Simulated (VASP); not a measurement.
# In3As (Pm-3m) in VASP: a series of runs

Runs on In3As. Level: PBE. Tasks: relaxation of cell and atoms, single point.

All numbers are computed with VASP 6.6.1; they aren't measurements. Logs are shortened: lines on timing, memory, paths and dates and some standing lists are left out, and cuts for length are marked.

## 1. The cell of the first run

Symmetry: Pm-3m, No. 221, cubic system. The conventional cell has a = 4.670 Å, b = 4.670 Å, c = 4.670 Å, α = 90.00°, β = 90.00°, γ = 90.00°. As (site symmetry m-3m) has 12 In at 3.30 Å within 4.3 Å. In (site symmetry 4/mmm) has 4 As at 3.30 Å and 8 In at 3.30 Å within 4.3 Å.

## 2. Relaxation of cell and atoms, PBE, target pressure 10 GPa, at which the enthalpy is minimised

Input file INCAR:

```
SYSTEM = In3As
PREC = Accurate
ENCUT = 500
EDIFF = 1E-7
ISMEAR = 0
SIGMA = 0.02
LREAL = .False.
LASPH = .True.
NELM = 120
ALGO = Normal
ISIF = 3
LWAVE = .False.
LCHARG = .False.
GGA = PE
IBRION = 2
NSW = 80
EDIFFG = -0.01
PSTRESS = 100.0
GGA_COMPAT = .False.
NELMIN = 4
```

Input file KPOINTS:

```
regular mesh
0
Gamma
  5 5 5
  0 0 0
```

Input file POSCAR:

```
In3As
1.0
    4.6700000000      0.0000000000      0.0000000000
    0.0000000000      4.6700000000      0.0000000000
    0.0000000000      0.0000000000      4.6700000000
As In
1 3
Direct
    0.0000000000      0.0000000000      0.0000000000
    0.0000000000      0.5000000000      0.5000000000
    0.5000000000      0.0000000000      0.5000000000
    0.5000000000      0.5000000000      0.0000000000
```

Potentials or basis: VASP PAW PBE potentials, release 64 (As, In_d).

Started as:

```sh
$ cat potpaw_PBE.64/As/POTCAR potpaw_PBE.64/In_d/POTCAR > POTCAR
$ mpirun -np 1 vasp_std > vasp.out
```

OUTCAR:

```text
SYSTEM = In3As
   PREC = Accurate
   ENCUT = 500
   EDIFF = 1E-7
   ISMEAR = 0
   LREAL = .False.
   LASPH = .True.
   NELM = 120
   ISIF = 3
   GGA = PE
   IBRION = 2
   NSW = 80
   EDIFFG = -0.01
   PSTRESS = 100.0
   NELMIN = 4

 ion  position               nearest neighbor table
   1  0.000  0.000  0.000-   2 3.30   3 3.30   4 3.30   2 3.30   3 3.30   2 3.30   4 3.30   2 3.30
                             3 3.30   4 3.30   3 3.30   4 3.30
   2  0.000  0.500  0.500-   1 3.30   3 3.30   4 3.30   1 3.30   4 3.30   1 3.30   3 3.30   1 3.30
                             3 3.30   4 3.30   4 3.30   3 3.30
   3  0.500  0.000  0.500-   1 3.30   2 3.30   4 3.30   1 3.30   4 3.30   2 3.30   4 3.30   4 3.30
                             1 3.30   2 3.30   1 3.30   2 3.30
   4  0.500  0.500  0.000-   1 3.30   2 3.30   3 3.30   2 3.30   3 3.30   1 3.30   3 3.30   3 3.30
                             1 3.30   2 3.30   2 3.30   1 3.30

  LATTYP: Found a simple cubic cell.
 ALAT       =     4.6700000000

  Lattice vectors:

 A1 = (   4.6700000000,   0.0000000000,   0.0000000000)
 A2 = (   0.0000000000,   4.6700000000,   0.0000000000)
 A3 = (   0.0000000000,   0.0000000000,   4.6700000000)

Analysis of symmetry for initial positions (statically):
=====================================================================
 Subroutine PRICEL returns:
 Original cell was already a primitive cell.

 Routine SETGRP: Setting up the symmetry group for a
 simple cubic supercell.

 Subroutine GETGRP returns: Found 48 space group operations
 (whereof 48 operations were pure point group operations)
 out of a pool of 48 trial point group operations.

The static configuration has the point symmetry O_h .

Analysis of symmetry for dynamics (positions and initial velocities):
=====================================================================
 Subroutine PRICEL returns:
 Original cell was already a primitive cell.

 Routine SETGRP: Setting up the symmetry group for a
 simple cubic supercell.

 Subroutine GETGRP returns: Found 48 space group operations
 (whereof 48 operations were pure point group operations)
 out of a pool of 48 trial point group operations.

The dynamic configuration has the point symmetry O_h .

 Subroutine INISYM returns: Found 48 space group operations
 (whereof 48 operations are pure point group operations),
 and found     1 'primitive' translations

----------------------------------------------------------------------------------------

                                     Primitive cell

  volume of cell :     101.8476

  direct lattice vectors                    reciprocal lattice vectors
     4.670000000  0.000000000  0.000000000     0.214132762  0.000000000  0.000000000
     0.000000000  4.670000000  0.000000000     0.000000000  0.214132762  0.000000000
     0.000000000  0.000000000  4.670000000     0.000000000  0.000000000  0.214132762

  length of vectors
     4.670000000  4.670000000  4.670000000     0.214132762  0.214132762  0.214132762

  position of ions in fractional coordinates (direct lattice)
     0.000000000  0.000000000  0.000000000
     0.000000000  0.500000000  0.500000000
     0.500000000  0.000000000  0.500000000
     0.500000000  0.500000000  0.000000000

  ion indices of the primitive-cell ions
   primitive index   ion index
                 1           1
                 2           2
                 3           3
                 4           4

----------------------------------------------------------------------------------------

 KPOINTS: regular mesh

Automatic generation of k-mesh.
 Grid dimensions read from file:
 generate k-points for:    5    5    5

 Generating k-lattice:

  Cartesian coordinates                     Fractional coordinates (reciprocal lattice)
     0.042826552  0.000000000  0.000000000     0.200000000  0.000000000  0.000000000
     0.000000000  0.042826552  0.000000000     0.000000000  0.200000000  0.000000000
     0.000000000  0.000000000  0.042826552     0.000000000  0.000000000  0.200000000

  Length of vectors
     0.042826552  0.042826552  0.042826552

  Shift w.r.t. Gamma in fractional coordinates (k-lattice)
     0.000000000  0.000000000  0.000000000

 Subroutine IBZKPT returns following result:
 ===========================================

 Found     10 irreducible k-points:

 Following reciprocal coordinates:
            Coordinates               Weight
  0.000000  0.000000  0.000000      1.000000
  0.200000  0.000000  0.000000      6.000000
  0.400000  0.000000  0.000000      6.000000
  0.200000  0.200000  0.000000     12.000000
  0.400000  0.200000  0.000000     24.000000
  0.400000  0.400000  0.000000     12.000000
  0.200000  0.200000  0.200000      8.000000
  0.400000  0.200000  0.200000     24.000000
  0.400000  0.400000  0.200000     24.000000
  0.400000  0.400000  0.400000      8.000000
   k-points           NKPTS =     10   k-points in BZ     NKDIM =     10   number of bands    NBANDS=     26
   number of dos      NEDOS =    301   number of ions     NIONS =      4
   total plane-waves  NPLWV =  46656
   dimension x,y,z NGX =    36 NGY =   36 NGZ =   36
   dimension x,y,z NGXF=    72 NGYF=   72 NGZF=   72
   ions per type =               1   3
   NGX,Y,Z   is equivalent  to a cutoff of  12.82, 12.82, 12.82 a.u.
   NGXF,Y,Z  is equivalent  to a cutoff of  25.63, 25.63, 25.63 a.u.
 SYSTEM =  In3As
   PREC   = accura    normal or accurate (medium, high low for compatibility)
   ISTART =      0    job   : 0-new  1-cont  2-samecut
   ICHARG =      2    charge: 1-file 2-atom 10-const
   ISPIN  =      1    spin polarized calculation?
   LNONCOLLINEAR =      F non collinear calculations
   LSORBIT =      F    spin-orbit coupling
   LASPH  =      T    aspherical Exc in radial PAW
   ENCUT  =  500.0 eV  36.75 Ry    6.06 a.u.   8.51  8.51  8.51*2*pi/ulx,y,z
   NELM   =    120;   NELMIN=  4; NELMDL= -5     # of ELM steps
   EDIFF  = 0.1E-06   stopping-criterion for ELM
   LREAL  =      F    real-space projection
   EDIFFG = -.1E-01   stopping-criterion for IOM
   NSW    =     80    number of steps for IOM
   IBRION =      2    ionic relax: 0-MD 1-quasi-New 2-CG
   NFREE  =      1    steps in history (QN), initial steepest desc. (CG)
   ISIF   =      3    stress and relaxation
   ISYM   =      2    0-nonsym 1-usesym 2-fastsym
   POTIM  = 0.5000    time-step for ionic-motion
   TEBEG  =    0.0;   TEEND  =   0.0 temperature during run
   PSTRESS=  100.0 pullay stress
   NELECT =      44.0000    total number of electrons
   NUPDOWN=      -1.0000    fix difference up-down
   EMIN   =  10.00;   EMAX   =-10.00  energy-range for DOS
   EFERMI =   0.00;   METHOD = LEGACY
   ISMEAR =     0;   SIGMA  =   0.02  broadening in eV -4-tet -1-fermi 0-gaus
   EFERMI_NEDOS =   21; number of points for ismear=-14 and -15
   IALGO  =     38    algorithm
   IMIX   =      4    mixing-type and parameters
     AMIX     =   0.40;   BMIX     =  1.00
     AMIX_MAG =   1.60;   BMIX_MAG =  1.00
  volume/ion in A,a.u.               =      25.46       171.83
  Fermi-wavevector in a.u.,A,eV,Ry     =   1.237586  2.338699 20.838955  1.531620
  Thomas-Fermi vector in A             =   2.372147
   LORBIT       =      0    0 simple, 1 ext, 2 COOP (PROOUT), +10 PAW based schemes
   GGA     = PE    functional components
   LHFCALC =     F    Hartree Fock is set to
   AEXX    =    0.0000 exact exchange contribution
   IVDW    =     0    specifies the selected vdW correction
   LEPSILON=     F    determine dielectric tensor
   LRPA    =     F    only Hartree local field effects (RPA)
 conjugate gradient relaxation of ions
 non-spin polarized calculation
 Gauss-broadening in eV      SIGMA  =   0.02
  energy-cutoff  :      500.00
  volume of cell :      101.85
 maximum number of plane-waves:      2606
 NGX is ok and might be reduce to    36

--------------------------------------- Ionic step        1  -------------------------------------------

 number of electron      43.9999973 magnetization

 Free energy of the ion-electron system (eV)
  ---------------------------------------------------
  ext. energy  EPLUGINS =         0.00000000
  ---------------------------------------------------
  free energy    TOTEN  =       -11.92981044 eV

  energy without entropy =      -11.92875825  energy(sigma->0) =      -11.92928435

------------------------ aborting loop because EDIFF is reached ----------------------------------------

  FORCE on cell =-STRESS in cart. coord.  units (eV):
  Direction    XX          YY          ZZ          XY          YZ          ZX
  --------------------------------------------------------------------------------------
  -------------------------------------------------------------------------------------
  Total        0.7549895      0.7549895      0.7549895      0.0000000     -0.0000000      0.0000000
  in kB       11.8768386     11.8768386     11.8768386      0.0000000     -0.0000000      0.0000000
  external PRESSURE =     -88.1231614 kB  Pullay stress =     100.0000000 kB

 VOLUME and BASIS-vectors are now :
 -----------------------------------------------------------------------------
  energy-cutoff  :      500.00
  volume of cell :      101.85
      direct lattice vectors                 reciprocal lattice vectors
     4.670000000  0.000000000  0.000000000     0.214132762  0.000000000  0.000000000
     0.000000000  4.670000000  0.000000000     0.000000000  0.214132762  0.000000000
     0.000000000  0.000000000  4.670000000     0.000000000  0.000000000  0.214132762
[... 50 lines left out ...]
  FREE ENERGIE OF THE ION-ELECTRON SYSTEM (eV)
  ---------------------------------------------------
  free  energy   TOTEN  =       -11.0825734731 eV

  energy  without entropy=      -11.0820798337  energy(sigma->0) =      -11.08232665

  enthalpy is  TOTEN    =        -5.9290980929 eV   P V=        5.1534753802

--------------------------------------- Ionic step        3  -------------------------------------------

 number of electron      44.0000001 magnetization

 Free energy of the ion-electron system (eV)
  ---------------------------------------------------
  ext. energy  EPLUGINS =         0.00000000
  ---------------------------------------------------
  free energy    TOTEN  =       -11.50670623 eV

  energy without entropy =      -11.50621259  energy(sigma->0) =      -11.50645941

 E-fermi :   8.5782     XC(G=0): -10.8544

 val. band max:        8.5048161704   @ k =   0.4000   0.2000   0.2000
 cond. band min:       8.5843373124   @ k =   0.2000   0.0000   0.0000
 fundamental gap:      0.0795211420
 Fermi energy:         8.5782459327

 k-point     1 :       0.0000    0.0000    0.0000
  band No.  band energies     occupation
      1      -6.6287      2.00000
      2      -6.5842      2.00000
      3      -6.5842      2.00000
      4      -6.5842      2.00000
      5      -6.3571      2.00000
      6      -6.3571      2.00000
[... 18 lines left out ...]
     25      10.6717      0.00000
     26      13.3279      0.00000
[... 281 lines left out ...]
 POSITION                                       TOTAL-FORCE (eV/Angst)
 -----------------------------------------------------------------------------------
      0.00000      0.00000      0.00000        -0.000000      0.000000      0.000000
     -0.00000      2.22245      2.22245         0.000000     -0.000000      0.000000
      2.22245     -0.00000      2.22245        -0.000000     -0.000000      0.000000
      2.22245      2.22245      0.00000        -0.000000      0.000000      0.000000
 -----------------------------------------------------------------------------------
    total drift:                                0.000000      0.000000      0.000000

  FREE ENERGIE OF THE ION-ELECTRON SYSTEM (eV)
  ---------------------------------------------------
  free  energy   TOTEN  =       -11.5067062319 eV

  energy  without entropy=      -11.5062125876  energy(sigma->0) =      -11.50645941

  enthalpy is  TOTEN    =        -6.0255436475 eV   P V=        5.4811625844

 reached required accuracy - stopping structural energy minimisation
```

Run time: 2.6 min. Hardware: 1 thread of Intel Xeon 8481C, shared host; peak memory 0.22 GiB.

What came out:

```
Free energy                                                : -11.5067 eV
Relaxed volume                                             : 21.95 Å³/atom
Relaxed cell                                               : a = 4.445 Å, b = 4.445 Å, c = 4.445 Å, α = 90.00°, β = 90.00°, γ = 90.00°
Space group after relaxing (to 0.1 Å)                      : Pm-3m (No. 221)
Energy change on relaxing (the run minimises the enthalpy) : +105.8 meV/atom
Ionic steps                                                : 3
Pressure after relaxing                                    : 9.9 GPa
Band gap on the k mesh                                     : zero (bands 22 and 23 overlap by 2.67 eV)
```

The path:
| step | energy change (eV) | largest force (eV/Å) | pressure (GPa) | volume (Å³) |
| --- | --- | --- | --- | --- |
| 1 | 0.0000 | 0.0000 | 1.19 | 101.85 |
| 2 | 0.8472 | 0.0000 | 16.29 | 82.57 |
| 3 | 0.4231 | 0.0000 | 9.94 | 87.82 |

Final structure:
```
As In
1.0
     4.44489    0.00000    0.00000
     0.00000    4.44489    0.00000
     0.00000    0.00000    4.44489
As In
1 3
Direct
  0.00000 0.00000 0.00000
  0.00000 0.50000 0.50000
  0.50000 0.00000 0.50000
  0.50000 0.50000 0.00000
```

Caveat: the cell is relaxed towards a set pressure, so the run minimises the enthalpy, not the energy; spin-orbit coupling is left out, which moves the levels of the heavy elements.

## 3. Single point, PBE

This run uses another cell than the first one, of 29.42 Å³/atom.

Input file INCAR:

```
PREC     = Accurate       # precision mode
ENCUT    = 500            # plane-wave cutoff, eV
EDIFF    = 1E-6           # SCF threshold, eV
ISMEAR   = 0              # smearing method
SIGMA    = 0.02           # smearing width, eV
LREAL    = False          # projectors in reciprocal space
LASPH    = True           # aspherical terms in the spheres
NELM     = 120            # most SCF steps
ALGO     = Normal         # electronic algorithm
ISIF     = 2              # what is computed and relaxed
LWAVE    = False          # write WAVECAR
LCHARG   = True           # write CHGCAR
GGA      = PE             # functional
LELF     = True           # ELF
LVHAR    = True         
NBANDS   = 30             # bands
GGA_COMPAT= False
```

Input file KPOINTS:

```
regular mesh
0
Gamma
  5 5 5
```

Input file POSCAR:

```
In3As
1.0
    4.9006085125      0.0000000000      0.0000000000
    0.0000000000      4.9006085125      0.0000000000
    0.0000000000      0.0000000000      4.9006085125
As In
1 3
Direct
    0.0000000000      0.0000000000      0.0000000000
    0.5000000000      0.0000000000      0.0000000000
    0.0000000000      0.0000000000      0.5000000000
    0.0000000000      0.5000000000      0.0000000000
```

Potentials or basis: VASP PAW PBE potentials, release 64 (As, In_d).

Started as:

```sh
$ cat potpaw_PBE.64/As/POTCAR potpaw_PBE.64/In_d/POTCAR > POTCAR
$ mpirun -np 1 vasp_std > vasp.out
```

It took 18 s on 1 thread of Intel Xeon 8481C, shared host; peak memory 0.21 GiB.

Results (log left out):

| Quantity | Value |
| --- | --- |
| Free energy | -8.1342 eV |
| Pressure | 20.1 GPa |
| Band gap on the k mesh | zero (bands 22 and 23 overlap by 2.01 eV) |

Levels at points of the mesh, in eV from the Fermi level:
```tsv
k point	band 20	band 21	band 22	band 23	band 24	band 25
(0.00, 0.00, 0.00)	-3.09	-2.76	-2.76	3.19	3.19	3.19
```

Caveat: the cell stands under pressure; spin-orbit coupling is left out, which moves the levels of the heavy elements.

The gap in the log of VASP goes by the Fermi energy; the results here count the filled bands.